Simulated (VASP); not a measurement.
# CdTeH2 in VASP: further runs

The runs below take CdTeH2 through single point, with PBE+D3(BJ).

Everything below comes from runs of VASP 6.6.1. Logs are shortened: lines on timing, memory, paths and dates and some standing lists are left out, and cuts for length are marked.

### Step 1. The cell of the first run

The cell holds a slab with vacuum, 4 atoms: a = 4.680 Å, b = 4.680 Å, c = 18.530 Å, α = 90.00°, β = 90.00°, γ = 120.00°.

### Step 2. Single point, PBE+D3(BJ)

File INCAR:

```
SYSTEM = CdTeH2
ALGO = Normal
DIPOL = 0.5 0.5 0.318
EDIFF = 1E-6
ENCUT = 400
GGA = PE
GGA_COMPAT = .False.
IDIPOL = 3
ISIF = 2
ISMEAR = 0
IVDW = 12
LASPH = .True.
LCHARG = .False.
LDIPOL = .True.
LREAL = .False.
LWAVE = .False.
NBANDS = 18
NELM = 120
NELMDL = -8
PREC = Accurate
SIGMA = 0.05
```

File KPOINTS:

```
k-points
0
Gamma
  6 6 1
  0 0 0
```

File POSCAR:

```
CdTeH2
1.0
    4.6795477151      0.0000000000      0.0000000000
   -2.3397738575      4.0526071995      0.0000000000
    0.0000000000      0.0000000000     18.5299487853
Cd Te H
1 1 2
Direct
    0.3333333333      0.6666666667      0.2444663414
    0.6666666667      0.3333333333      0.2158667596
   -0.0462665121      0.0462665121      0.4063664111
    0.0462665121     -0.0462665121      0.4063664111
```

Potentials or basis: VASP PAW PBE potentials, release 64 (Cd, Te, H).

On the command line:

```sh
$ cat potpaw_PBE.64/Cd/POTCAR potpaw_PBE.64/Te/POTCAR potpaw_PBE.64/H/POTCAR > POTCAR
$ mpirun -np 1 vasp_std > vasp.out
```

OUTCAR:

```text
SYSTEM = CdTeH2
   EDIFF = 1E-6
   ENCUT = 400
   GGA = PE
   ISIF = 2
   ISMEAR = 0
   IVDW = 12
   LASPH = .True.
   LREAL = .False.
   NELM = 120
   NELMDL = -8
   PREC = Accurate
 IVDW          = 12

 ion  position               nearest neighbor table
   1  0.333  0.667  0.244-   2 2.75   2 2.75   2 2.75
   2  0.667  0.333  0.216-   1 2.75   1 2.75   1 2.75
   3  0.954  0.046  0.406-   4 0.75
   4  0.046  0.954  0.406-   3 0.75

  LATTYP: Found a hexagonal cell.
 ALAT       =     4.6795477151
 C/A-ratio  =     3.9597734468

  Lattice vectors:

 A1 = (   4.6795477151,   0.0000000000,   0.0000000000)
 A2 = (  -2.3397738575,   4.0526071995,   0.0000000000)
 A3 = (   0.0000000000,   0.0000000000,  18.5299487853)

Analysis of symmetry for initial positions (statically):
=====================================================================
 Subroutine PRICEL returns:
 Original cell was already a primitive cell.

 Routine SETGRP: Setting up the symmetry group for a
 hexagonal supercell.

 Subroutine GETGRP returns: Found  2 space group operations
 (whereof  2 operations were pure point group operations)
 out of a pool of 24 trial point group operations.

The static configuration has the point symmetry C_1h.

Analysis of symmetry for dynamics (positions and initial velocities):
=====================================================================
 Subroutine PRICEL returns:
 Original cell was already a primitive cell.

 Routine SETGRP: Setting up the symmetry group for a
 hexagonal supercell.

 Subroutine GETGRP returns: Found  2 space group operations
 (whereof  2 operations were pure point group operations)
 out of a pool of 24 trial point group operations.

The dynamic configuration has the point symmetry C_1h.

 Subroutine INISYM returns: Found  2 space group operations
 (whereof  2 operations are pure point group operations),
 and found     1 'primitive' translations

----------------------------------------------------------------------------------------

                                     Primitive cell

  volume of cell :     351.4088

  direct lattice vectors                    reciprocal lattice vectors
     4.679547715  0.000000000  0.000000000     0.213695866  0.123377366  0.000000000
    -2.339773857  4.052607199  0.000000000     0.000000000  0.246754731  0.000000000
     0.000000000  0.000000000 18.529948785     0.000000000  0.000000000  0.053966690

  length of vectors
     4.679547715  4.679547715 18.529948785     0.246754731  0.246754731  0.053966690

  position of ions in fractional coordinates (direct lattice)
     0.333333333  0.666666667  0.244466341
     0.666666667  0.333333333  0.215866760
     0.953733488  0.046266512  0.406366411
     0.046266512  0.953733488  0.406366411

  ion indices of the primitive-cell ions
   primitive index   ion index
                 1           1
                 2           2
                 3           3
                 4           4

----------------------------------------------------------------------------------------

 KPOINTS: k-points

Automatic generation of k-mesh.
 Grid dimensions read from file:
 generate k-points for:    6    6    1

 Generating k-lattice:

  Cartesian coordinates                     Fractional coordinates (reciprocal lattice)
     0.035615978  0.020562894  0.000000000     0.166666667 -0.000000000  0.000000000
     0.000000000  0.041125789  0.000000000     0.000000000  0.166666667  0.000000000
     0.000000000  0.000000000  0.053966690     0.000000000  0.000000000  1.000000000

  Length of vectors
     0.041125789  0.041125789  0.053966690

  Shift w.r.t. Gamma in fractional coordinates (k-lattice)
     0.000000000  0.000000000  0.000000000

 Subroutine IBZKPT returns following result:
 ===========================================

 Found     13 irreducible k-points:

 Following reciprocal coordinates:
            Coordinates               Weight
  0.000000  0.000000  0.000000      1.000000
  0.166667 -0.000000  0.000000      4.000000
 -0.166667  0.166667  0.000000      2.000000
  0.333333 -0.000000  0.000000      4.000000
 -0.333333  0.333333  0.000000      2.000000
  0.500000  0.000000  0.000000      2.000000
  0.500000  0.500000  0.000000      1.000000
  0.166667  0.166667  0.000000      2.000000
 -0.166667  0.333333  0.000000      4.000000
  0.333333  0.166667  0.000000      4.000000
 -0.166667  0.500000  0.000000      4.000000
  0.500000  0.333333  0.000000      4.000000
  0.333333  0.333333  0.000000      2.000000
   k-points           NKPTS =     13   k-points in BZ     NKDIM =     13   number of bands    NBANDS=     18
   number of dos      NEDOS =    301   number of ions     NIONS =      4
   total plane-waves  NPLWV = 129024
   dimension x,y,z NGX =    32 NGY =   32 NGZ =  126
   dimension x,y,z NGXF=    64 NGYF=   64 NGZF=  252
   ions per type =               1   1   2
   NGX,Y,Z   is equivalent  to a cutoff of  11.37, 11.37, 11.30 a.u.
   NGXF,Y,Z  is equivalent  to a cutoff of  22.74, 22.74, 22.61 a.u.
 SYSTEM =  CdTeH2
   PREC   = accura    normal or accurate (medium, high low for compatibility)
   ISTART =      0    job   : 0-new  1-cont  2-samecut
   ICHARG =      2    charge: 1-file 2-atom 10-const
   ISPIN  =      1    spin polarized calculation?
   LNONCOLLINEAR =      F non collinear calculations
   LSORBIT =      F    spin-orbit coupling
   LASPH  =      T    aspherical Exc in radial PAW
   ENCUT  =  400.0 eV  29.40 Ry    5.42 a.u.   7.63  7.63 30.22*2*pi/ulx,y,z
   NELM   =    120;   NELMIN=  2; NELMDL= -8     # of ELM steps
   EDIFF  = 0.1E-05   stopping-criterion for ELM
   LREAL  =      F    real-space projection
   EDIFFG = 0.1E-04   stopping-criterion for IOM
   NSW    =      0    number of steps for IOM
   IBRION =     -1    ionic relax: 0-MD 1-quasi-New 2-CG
   NFREE  =      0    steps in history (QN), initial steepest desc. (CG)
   ISIF   =      2    stress and relaxation
   ISYM   =      2    0-nonsym 1-usesym 2-fastsym
   POTIM  = 0.5000    time-step for ionic-motion
   TEBEG  =    0.0;   TEEND  =   0.0 temperature during run
   PSTRESS=    0.0 pullay stress
   NELECT =      20.0000    total number of electrons
   NUPDOWN=      -1.0000    fix difference up-down
   EMIN   =  10.00;   EMAX   =-10.00  energy-range for DOS
   EFERMI =   0.00;   METHOD = LEGACY
   ISMEAR =     0;   SIGMA  =   0.05  broadening in eV -4-tet -1-fermi 0-gaus
   EFERMI_NEDOS =   21; number of points for ismear=-14 and -15
   IALGO  =     38    algorithm
   IMIX   =      4    mixing-type and parameters
     AMIX     =   0.40;   BMIX     =  1.00
     AMIX_MAG =   1.60;   BMIX_MAG =  1.00
  volume/ion in A,a.u.               =      87.85       592.86
  Fermi-wavevector in a.u.,A,eV,Ry     =   0.629720  1.189998  5.395348  0.396547
  Thomas-Fermi vector in A             =   1.692106
   LORBIT       =      0    0 simple, 1 ext, 2 COOP (PROOUT), +10 PAW based schemes
   GGA     = PE    functional components
   LHFCALC =     F    Hartree Fock is set to
   AEXX    =    0.0000 exact exchange contribution
   IVDW    =    12    specifies the selected vdW correction
   LEPSILON=     F    determine dielectric tensor
   LRPA    =     F    only Hartree local field effects (RPA)
 non-spin polarized calculation
 Gauss-broadening in eV      SIGMA  =   0.05
  energy-cutoff  :      400.00
  volume of cell :      351.41
 maximum number of plane-waves:      6399
 NGX is ok and might be reduce to    32
   NGX = 15   NGY = 15   NGZ = 61

 dipolmoment           0.000000      0.000000      0.000012 electrons x Angstroem

 number of electron      20.0000012 magnetization

 dipolmoment           0.000000      0.000000     -0.078095 electrons x Angstroem

 Free energy of the ion-electron system (eV)
  ---------------------------------------------------
  ext. energy  EPLUGINS =         0.00000000
  ---------------------------------------------------
  free energy    TOTEN  =       -11.07224592 eV

  energy without entropy =      -11.07224592  energy(sigma->0) =      -11.07224592

 E-fermi :  -3.5517     XC(G=0):  -2.6879

 val. band max:       -3.8021103346   @ k =   0.0000   0.0000   0.0000
 cond. band min:      -2.5131566215   @ k =   0.0000   0.0000   0.0000
 fundamental gap:      1.2889537130
 Fermi energy:        -3.5516605860

 k-point     1 :       0.0000    0.0000    0.0000
  band No.  band energies     occupation
      1     -14.1670      2.00000
      2     -11.8229      2.00000
      3     -11.8225      2.00000
      4     -11.5614      2.00000
      5     -11.5609      2.00000
      6     -11.3948      2.00000
[... 10 lines left out ...]
     17       2.0992      0.00000
     18       3.2862      0.00000

 k-point     2 :       0.1667   -0.0000    0.0000
  band No.  band energies     occupation
      1     -14.0956      2.00000
      2     -11.7928      2.00000
      3     -11.7897      2.00000
      4     -11.5736      2.00000
      5     -11.5613      2.00000
      6     -11.3544      2.00000
[... 10 lines left out ...]
     17       2.2223      0.00000
     18       3.3664      0.00000

 k-point     3 :      -0.1667    0.1667    0.0000
  band No.  band energies     occupation
      1     -14.0957      2.00000
      2     -11.7924      2.00000
      3     -11.7899      2.00000
      4     -11.5731      2.00000
      5     -11.5618      2.00000
      6     -11.3545      2.00000
[... 10 lines left out ...]
     17       2.2467      0.00000
     18       3.2028      0.00000

 k-point     4 :       0.3333   -0.0000    0.0000
  band No.  band energies     occupation
      1     -13.9551      2.00000
      2     -11.7323      2.00000
      3     -11.7079      2.00000
      4     -11.5921      2.00000
      5     -11.5598      2.00000
      6     -11.2296      2.00000
[... 144 lines left out ...]
      4     -11.5959      2.00000
      5     -11.5635      2.00000
      6     -11.1104      2.00000
[... 10 lines left out ...]
     17       3.2952      0.00000
     18       3.4459      0.00000

 k-point    12 :       0.5000    0.3333    0.0000
  band No.  band energies     occupation
      1     -13.8875      2.00000
      2     -11.7091      2.00000
      3     -11.6683      2.00000
      4     -11.5960      2.00000
      5     -11.5638      2.00000
      6     -11.1107      2.00000
[... 10 lines left out ...]
     17       3.3589      0.00000
     18       3.5894      0.00000

 k-point    13 :       0.3333    0.3333    0.0000
  band No.  band energies     occupation
      1     -13.8545      2.00000
      2     -11.6882      2.00000
      3     -11.6631      2.00000
      4     -11.5955      2.00000
      5     -11.5735      2.00000
      6     -11.0249      2.00000
[... 10 lines left out ...]
     17       3.4714      0.00000
     18       3.9960      0.00000

------------------------ aborting loop because EDIFF is reached ----------------------------------------

 vacuum level on the upper side and lower side of the slab       (xc-potential included)        -0.524         0.184

 Edisp (eV)   -0.35541

 E8    (eV) :    -0.1594

  FORCE on cell =-STRESS in cart. coord.  units (eV):
  Direction    XX          YY          ZZ          XY          YZ          ZX
  --------------------------------------------------------------------------------------
  -------------------------------------------------------------------------------------
  Total      -0.22618    -0.22861    -0.30458    -0.00211     0.01816    -0.03145
  in kB      -1.03122    -1.04232    -1.38868    -0.00961     0.08279    -0.14340
  external pressure =       -1.15 kB  Pullay stress =        0.00 kB

 VOLUME and BASIS-vectors are now :
 -----------------------------------------------------------------------------
  energy-cutoff  :      400.00
  volume of cell :      351.41
      direct lattice vectors                 reciprocal lattice vectors
     4.679547715  0.000000000  0.000000000     0.213695866  0.123377366  0.000000000
    -2.339773857  4.052607199  0.000000000     0.000000000  0.246754731  0.000000000
     0.000000000  0.000000000 18.529948785     0.000000000  0.000000000  0.053966690

 POSITION                                       TOTAL-FORCE (eV/Angst)
 -----------------------------------------------------------------------------------
     -0.00000      2.70174      4.52995         0.003643     -0.002103      0.015994
      2.33977      1.35087      4.00000         0.005803     -0.003350      0.000152
      4.35479      0.18750      7.52995        -0.051595      0.029788     -0.009355
     -2.01501      3.86511      7.52995         0.042149     -0.024335     -0.006791
 -----------------------------------------------------------------------------------
    total drift:                               -0.000009      0.000005     -0.000719

  FREE ENERGIE OF THE ION-ELECTRON SYSTEM (eV)
  ---------------------------------------------------
  free  energy   TOTEN  =       -11.4276553510 eV

  energy  without entropy=      -11.4276553510  energy(sigma->0) =      -11.42765535

 vacuum level on the upper side and lower side of the slab         1.082         1.821
```

Run time: 1.9 min. Hardware: 1 thread of Intel Xeon 6975P-C (Granite Rapids), shared host; peak memory 0.37 GiB.

Results:

| Item | Value |
| --- | --- |
| Free energy | -11.4277 eV |
| Largest force | 0.060 eV/Å |
| Band gap on the k mesh | 1.29 eV |
| Dispersion energy per atom | -0.089 eV |

Forces in eV/Å, atoms in the order of the input:
```
Cd   0.004 -0.002  0.016
Te   0.006 -0.003  0.000
H   -0.052  0.030 -0.009
H    0.042 -0.024 -0.007
```

Caveat: spin-orbit coupling is left out, which moves the levels of the heavy elements.

### Step 3. Single point, PBE+D3(BJ)

File INCAR:

```
SYSTEM = CdTeH2
PREC = Accurate
ENCUT = 400
EDIFF = 1E-6
ISMEAR = 0
SIGMA = 0.05
LREAL = .False.
LASPH = .True.
NELM = 120
ALGO = Normal
ISIF = 2
LWAVE = .False.
LCHARG = .True.
LDIPOL = .True.
IDIPOL = 3
DIPOL = 0.5 0.5 0.258
GGA = PE
IVDW = 12
LELF = .True.
LVHAR = .True.
LVACPOTAV = .True.
NBANDS = 18
GGA_COMPAT = .False.
NELMDL = -8
```

File KPOINTS:

```
regular mesh
0
Gamma
  6 6 1
  0 0 0
```

POSCAR, as its differences from that of step 2:

```diff
@@ -10,3 +10,3 @@
     0.6666666667      0.3333333333      0.2158667596
-   -0.0462665121      0.0462665121      0.4063664111
-    0.0462665121     -0.0462665121      0.4063664111
+   -0.0728543344      0.0728543344      0.2860206926
+    0.0728543344     -0.0728543344      0.2860206926
```

Potentials or basis: VASP PAW PBE potentials, release 64 (Cd, Te, H).

On the command line:

```sh
$ cat potpaw_PBE.64/Cd/POTCAR potpaw_PBE.64/Te/POTCAR potpaw_PBE.64/H/POTCAR > POTCAR
$ mpirun -np 1 vasp_std > vasp.out
```

Run time: 1.8 min. Hardware: 1 thread of Intel Xeon 6975P-C (Granite Rapids), shared host; peak memory 0.38 GiB.

The run converged. Its results:

```
Free energy                : -9.7628 eV
Largest force              : 3.713 eV/Å
Band gap on the k mesh     : 1.64 eV (least direct gap 2.04 eV)
Dispersion energy per atom : -0.126 eV
```

Forces on the atoms (eV/Å):
```
Cd   0.093 -0.054 -0.233
Te   0.156 -0.090 -0.300
H    2.955 -1.706  0.224
H   -3.204  1.850  0.309
```

Levels at points of the mesh, in eV from the valence-band top:
```tsv
k point	band 6	band 7	band 8	band 9	band 10	band 11	band 12	band 13	band 14	band 15
(0.00, 0.00, 0.00)	-7.89	-4.53	-0.50	-0.40	-0.28	1.76	2.17	3.85	4.60	5.04
(0.50, 0.00, 0.00)	-7.83	-5.41	-2.49	-1.92	-0.54	1.96	4.52	4.90	6.17	6.53
(0.50, 0.50, 0.00)	-7.88	-5.24	-2.81	-1.56	-0.85	1.81	4.55	5.83	6.53	6.98
```

Caveat: spin-orbit coupling is left out, which moves the levels of the heavy elements.
